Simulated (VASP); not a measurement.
# HfO2 (Fm-3m) in VASP: notebook

HfO2 is run at these levels: LDA; tasks: single point, relaxation of cell and atoms.

Program: VASP 6.6.1. These are calculated values, not measurements. Logs are shortened: lines on timing, memory, paths and dates and some standing lists are left out, and cuts for length are marked.

## Step 1: The cell of the first run

Symmetry: Fm-3m, No. 225, cubic system. Conventional cell: a = 5.002 Å, b = 5.002 Å, c = 5.002 Å, α = 90.00°, β = 90.00°, γ = 90.00°. Hf (site symmetry m-3m) has 8 O at 2.17 Å within 2.9 Å. Within 2.9 Å of O (site symmetry -43m) lie 4 Hf at 2.17 Å and 6 O at 2.50 Å.

## Step 2: Single point, LDA

INCAR reads:

```
SYSTEM = HfO2
PREC     = Accurate       ! precision mode
ENCUT    = 600            ! plane-wave cutoff, eV
EDIFF    = 1E-6           ! SCF threshold, eV
ISMEAR   = 0              ! smearing method
SIGMA    = 0.02           ! smearing width, eV
LREAL    = .False.        ! projectors in reciprocal space
LASPH    = .True.         ! aspherical terms in the spheres
NELM     = 120            ! most SCF steps
ALGO     = Normal         ! electronic algorithm
ISIF     = 2              ! what is computed and relaxed
LWAVE    = .False.        ! write WAVECAR
LCHARG   = .False.        ! write CHGCAR
GGA      = CA             ! functional
NBANDS   = 18             ! bands
GGA_COMPAT= .False.
```

KPOINTS reads:

```
Automatic mesh
0
Gamma
  8 8 8
  0 0 0
```

POSCAR reads:

```
HfO2
1.0
    0.0000000000      2.5008846591      2.5008846591
    2.5008846591      0.0000000000      2.5008846591
    2.5008846591      2.5008846591      0.0000000000
Hf O
1 2
Direct
    0.0000000000      0.0000000000      0.0000000000
    0.2500000000      0.2500000000      0.2500000000
    0.7500000000      0.7500000000      0.7500000000
```

Potentials or basis: VASP PAW LDA potentials, release 64 (Hf_pv, O).

On the command line:

```
$ cat potpaw_LDA.64/Hf_pv/POTCAR potpaw_LDA.64/O/POTCAR > POTCAR
$ mpirun -np 1 vasp_std > vasp.out
```

OUTCAR:

```text
SYSTEM = HfO2
   PREC = Accurate
   ENCUT = 600
   EDIFF = 1E-6
   ISMEAR = 0
   LREAL = .False.
   LASPH = .True.
   NELM = 120
   ISIF = 2
   GGA = CA

 ion  position               nearest neighbor table
   1  0.000  0.000  0.000-   3 2.17   2 2.17   3 2.17   2 2.17   3 2.17   3 2.17   2 2.17   2 2.17

   2  0.250  0.250  0.250-   1 2.17   1 2.17   1 2.17   1 2.17
   3  0.750  0.750  0.750-   1 2.17   1 2.17   1 2.17   1 2.17

  LATTYP: Found a face centered cubic cell.
 ALAT       =     5.0017693182

  Lattice vectors:

 A1 = (   0.0000000000,   2.5008846591,   2.5008846591)
 A2 = (   2.5008846591,   0.0000000000,   2.5008846591)
 A3 = (   2.5008846591,   2.5008846591,   0.0000000000)

Analysis of symmetry for initial positions (statically):
=====================================================================
 Subroutine PRICEL returns:
 Original cell was already a primitive cell.

 Routine SETGRP: Setting up the symmetry group for a
 face centered cubic supercell.

 Subroutine GETGRP returns: Found 48 space group operations
 (whereof 48 operations were pure point group operations)
 out of a pool of 48 trial point group operations.

The static configuration has the point symmetry O_h .

Analysis of symmetry for dynamics (positions and initial velocities):
=====================================================================
 Subroutine PRICEL returns:
 Original cell was already a primitive cell.

 Routine SETGRP: Setting up the symmetry group for a
 face centered cubic supercell.

 Subroutine GETGRP returns: Found 48 space group operations
 (whereof 48 operations were pure point group operations)
 out of a pool of 48 trial point group operations.

The dynamic configuration has the point symmetry O_h .

 Subroutine INISYM returns: Found 48 space group operations
 (whereof 48 operations are pure point group operations),
 and found     1 'primitive' translations

----------------------------------------------------------------------------------------

                                     Primitive cell

  volume of cell :      31.2832

  direct lattice vectors                    reciprocal lattice vectors
     0.000000000  2.500884659  2.500884659    -0.199929252  0.199929252  0.199929252
     2.500884659  0.000000000  2.500884659     0.199929252 -0.199929252  0.199929252
     2.500884659  2.500884659  0.000000000     0.199929252  0.199929252 -0.199929252

  length of vectors
     3.536785003  3.536785003  3.536785003     0.346287623  0.346287623  0.346287623

[... 83 lines left out ...]
   LREAL  =      F    real-space projection
   EDIFFG = 0.1E-04   stopping-criterion for IOM
   NSW    =      0    number of steps for IOM
   IBRION =     -1    ionic relax: 0-MD 1-quasi-New 2-CG
   NFREE  =      0    steps in history (QN), initial steepest desc. (CG)
   ISIF   =      2    stress and relaxation
   ISYM   =      2    0-nonsym 1-usesym 2-fastsym
   POTIM  = 0.5000    time-step for ionic-motion
   TEBEG  =    0.0;   TEEND  =   0.0 temperature during run
   PSTRESS=    0.0 pullay stress
   NELECT =      22.0000    total number of electrons
   NUPDOWN=      -1.0000    fix difference up-down
   EMIN   =  10.00;   EMAX   =-10.00  energy-range for DOS
   EFERMI =   0.00;   METHOD = LEGACY
   ISMEAR =     0;   SIGMA  =   0.02  broadening in eV -4-tet -1-fermi 0-gaus
   EFERMI_NEDOS =   21; number of points for ismear=-14 and -15
   IALGO  =     38    algorithm
   IMIX   =      4    mixing-type and parameters
     AMIX     =   0.40;   BMIX     =  1.00
     AMIX_MAG =   1.60;   BMIX_MAG =  1.00
  volume/ion in A,a.u.               =      10.43        70.37
  Fermi-wavevector in a.u.,A,eV,Ry     =   1.455835  2.751129 28.836931  2.119455
  Thomas-Fermi vector in A             =   2.572823
   LORBIT       =      0    0 simple, 1 ext, 2 COOP (PROOUT), +10 PAW based schemes
   GGA     = CA    functional components
   LHFCALC =     F    Hartree Fock is set to
   AEXX    =    0.0000 exact exchange contribution
   IVDW    =     0    specifies the selected vdW correction
   LEPSILON=     F    determine dielectric tensor
   LRPA    =     F    only Hartree local field effects (RPA)
 non-spin polarized calculation
 Gauss-broadening in eV      SIGMA  =   0.02
  energy-cutoff  :      600.00
  volume of cell :       31.28
 maximum number of plane-waves:      1056
   NGX = 15   NGY = 15   NGZ = 15

 number of electron      22.0000000 magnetization

 Free energy of the ion-electron system (eV)
  ---------------------------------------------------
  ext. energy  EPLUGINS =         0.00000000
  ---------------------------------------------------
  free energy    TOTEN  =       -33.07377637 eV

  energy without entropy =      -33.07377637  energy(sigma->0) =      -33.07377637

 E-fermi :   4.5950     XC(G=0): -12.5262

 val. band max:        4.4136080570   @ k =   0.5000   0.5000   0.0000
 cond. band min:       8.1159596626   @ k =   0.5000   0.5000   0.0000
 fundamental gap:      3.7023516056
 Fermi energy:         4.5950287830

 k-point     1 :       0.0000    0.0000    0.0000
  band No.  band energies     occupation
      1     -24.8993      2.00000
      2     -24.8993      2.00000
      3     -24.8993      2.00000
      4     -14.3195      2.00000
      5     -10.9473      2.00000
      6      -1.2501      2.00000
[... 481 lines left out ...]
      5     -11.8875      2.00000
      6      -0.6922      2.00000
[... 10 lines left out ...]
     17      15.4352      0.00000
     18      17.2191      0.00000

 [... further k-points ...]

------------------------ aborting loop because EDIFF is reached ----------------------------------------

  FORCE on cell =-STRESS in cart. coord.  units (eV):
  Direction    XX          YY          ZZ          XY          YZ          ZX
  --------------------------------------------------------------------------------------
  -------------------------------------------------------------------------------------
  Total       -0.7103047     -0.7103047     -0.7103047      0.0000000     -0.0000000      0.0000000
  in kB      -36.3784598    -36.3784598    -36.3784598      0.0000000     -0.0000000      0.0000000
  external PRESSURE =     -36.3784598 kB  Pullay stress =       0.0000000 kB

 VOLUME and BASIS-vectors are now :
 -----------------------------------------------------------------------------
  energy-cutoff  :      600.00
  volume of cell :       31.28
      direct lattice vectors                 reciprocal lattice vectors
     0.000000000  2.500884659  2.500884659    -0.199929252  0.199929252  0.199929252
     2.500884659  0.000000000  2.500884659     0.199929252 -0.199929252  0.199929252
     2.500884659  2.500884659  0.000000000     0.199929252  0.199929252 -0.199929252

 POSITION                                       TOTAL-FORCE (eV/Angst)
 -----------------------------------------------------------------------------------
      0.00000      0.00000      0.00000         0.000000     -0.000000     -0.000000
      1.25044      1.25044      1.25044         0.000000      0.000000      0.000000
      3.75133      3.75133      3.75133        -0.000000     -0.000000     -0.000000
 -----------------------------------------------------------------------------------
    total drift:                                0.000000      0.000000      0.000000

  FREE ENERGIE OF THE ION-ELECTRON SYSTEM (eV)
  ---------------------------------------------------
  free  energy   TOTEN  =       -33.0737763653 eV

  energy  without entropy=      -33.0737763653  energy(sigma->0) =      -33.07377637
```

Run time: 9.7 s. Hardware: 1 thread of Intel Xeon 8481C, shared host; peak memory 0.15 GiB.

Results:

* Free energy: -33.0738 eV
* Pressure: -3.6 GPa
* Band gap on the k mesh: 3.70 eV

Caveat: the cell stands under tension; spin-orbit coupling is left out, which moves the levels of the heavy elements. A k mesh can miss the band edges.

## Step 3: Relaxation of cell and atoms, LDA

This run uses another cell than the first one, of 10.61 Å³/atom.

INCAR reads:

```
SYSTEM = HfO2
PREC = Accurate ; ENCUT = 600
EDIFF = 1E-7 ; ISMEAR = 0
SIGMA = 0.02 ; LREAL = .False.
LASPH = .True. ; NELM = 120
ALGO = Normal ; ISIF = 3
LWAVE = .False. ; LCHARG = .False.
GGA = CA ; IBRION = 2
NSW = 100 ; EDIFFG = -0.002
GGA_COMPAT = .False. ; NELMIN = 4
```

KPOINTS is that of step 2.

POSCAR reads:

```
HfO2
1.0
    0.0000000000      2.5150000000      2.5150000000
    2.5150000000      0.0000000000      2.5150000000
    2.5150000000      2.5150000000      0.0000000000
Hf O
1 2
Direct
    0.0000000000      0.0000000000      0.0000000000
    0.2500000000      0.2500000000      0.2500000000
    0.7500000000      0.7500000000      0.7500000000
```

Potentials or basis: VASP PAW LDA potentials, release 64 (Hf_pv, O).

On the command line:

```
$ cat potpaw_LDA.64/Hf_pv/POTCAR potpaw_LDA.64/O/POTCAR > POTCAR
$ mpirun -np 1 vasp_std > vasp.out
```

Run time: 49 s. Hardware: 1 thread of Intel Xeon 8481C, shared host; peak memory 0.16 GiB.

The run converged. Its results:

| Quantity | Value |
| --- | --- |
| Free energy | -33.0802 eV |
| Relaxed volume | 10.29 Å³/atom |
| Relaxed cell | a = 3.521 Å, b = 3.521 Å, c = 3.521 Å, α = 60.00°, β = 60.00°, γ = 60.00° |
| Space group after relaxing (to 0.1 Å) | Fm-3m (No. 225) |
| Energy gained by relaxing | 8.1 meV/atom |
| Ionic steps | 6 |
| Pressure after relaxing | 0.0 GPa |
| Band gap on the k mesh | 3.74 eV |

Step by step:
| step | energy change (eV) | largest force (eV/Å) | pressure (GPa) | volume (Å³) |
| --- | --- | --- | --- | --- |
| 1 | 0.0000 | 0.0000 | -8.11 | 31.82 |
| 2 | 0.0446 | 0.0000 | 15.68 | 29.41 |
| 3 | -0.0243 | 0.0000 | -0.12 | 30.89 |
| 4 | -0.0243 | 0.0000 | 0.04 | 30.87 |
| 5 | -0.0243 | 0.0000 | -0.05 | 30.88 |
| 6 | -0.0243 | 0.0000 | 0.00 | 30.88 |

Final structure:
```xyz
3
Lattice="0.0000 2.4901 2.4901 2.4901 0.0000 2.4901 2.4901 2.4901 0.0000" Properties=species:S:1:pos:R:3 pbc="T T T"
Hf    4.9801    2.4901    2.4901
O     1.2450    1.2450    1.2450
O     3.7351    3.7351    3.7351
```

Levels at points of the mesh, in eV from the valence-band top:
```tsv
k point	band 9	band 10	band 11	band 12	band 13	band 14
(0.00, 0.00, 0.00)	-0.64	-0.64	-0.64	3.81	3.81	6.12
(0.50, 0.00, 0.00)	-2.88	-1.90	-1.90	4.62	4.62	7.46
(0.50, 0.50, 0.00)	-1.64	-1.64	0.00	3.74	5.61	7.10
```

Caveat: spin-orbit coupling is left out, which moves the levels of the heavy elements.

## Step 4: Single point, LDA

INCAR reads:

```
PREC = Accurate
ENCUT = 600
EDIFF = 1E-6
ISMEAR = 0
SIGMA = 0.02
LREAL = False
LASPH = True
NELM = 120
ALGO = Normal
ISIF = 2
LWAVE = False
LCHARG = False
NBANDS = 18
GGA_COMPAT = False
```

KPOINTS reads:

```
Automatic mesh
0
Gamma
  8 8 8
```

POSCAR reads:

```
HfO2
1.0
    0.0000000000      2.5008846591      2.5008846591
    2.5008846591      0.0000000000      2.5008846591
    2.5008846591      2.5008846591      0.0000000000
Hf O
1 2
Direct
    0.0000000000      0.0000000000      0.0000000000
    0.2500000000      0.2500000000      0.2500000000
    0.7500000000      0.7500000000      0.7500000000
```

On the command line:

```
$ cat potpaw_LDA.64/Hf_pv/POTCAR potpaw_LDA.64/O/POTCAR > POTCAR
$ mpirun -np 1 vasp_std > vasp.out
```

Run time: 10 s. Hardware: 1 thread of Intel Xeon (Emerald Rapids), shared host; peak memory 0.15 GiB.

The run converged. Its results:

| Quantity | Value |
| --- | --- |
| Free energy | -33.0738 eV |
| Pressure | -3.6 GPa |
| Band gap on the k mesh | 3.70 eV |

Levels at points of the mesh, in eV from the valence-band top:
| k point | band 7 | band 8 | band 9 | band 10 | band 11 | band 12 | band 13 | band 14 | band 15 | band 16 |
| --- | --- | --- | --- | --- | --- | --- | --- | --- | --- | --- |
| (0.00, 0.00, 0.00) | -5.66 | -5.66 | -0.63 | -0.63 | -0.63 | 3.78 | 3.78 | 6.02 | 10.89 | 10.89 |
| (0.50, 0.00, 0.00) | -4.59 | -3.13 | -2.85 | -1.88 | -1.88 | 4.57 | 4.57 | 7.33 | 8.93 | 9.75 |
| (0.50, 0.50, 0.00) | -3.57 | -3.57 | -1.62 | -1.62 | 0.00 | 3.70 | 5.54 | 6.97 | 8.45 | 8.45 |

Caveat: the cell stands under tension; spin-orbit coupling is left out, which moves the levels of the heavy elements.
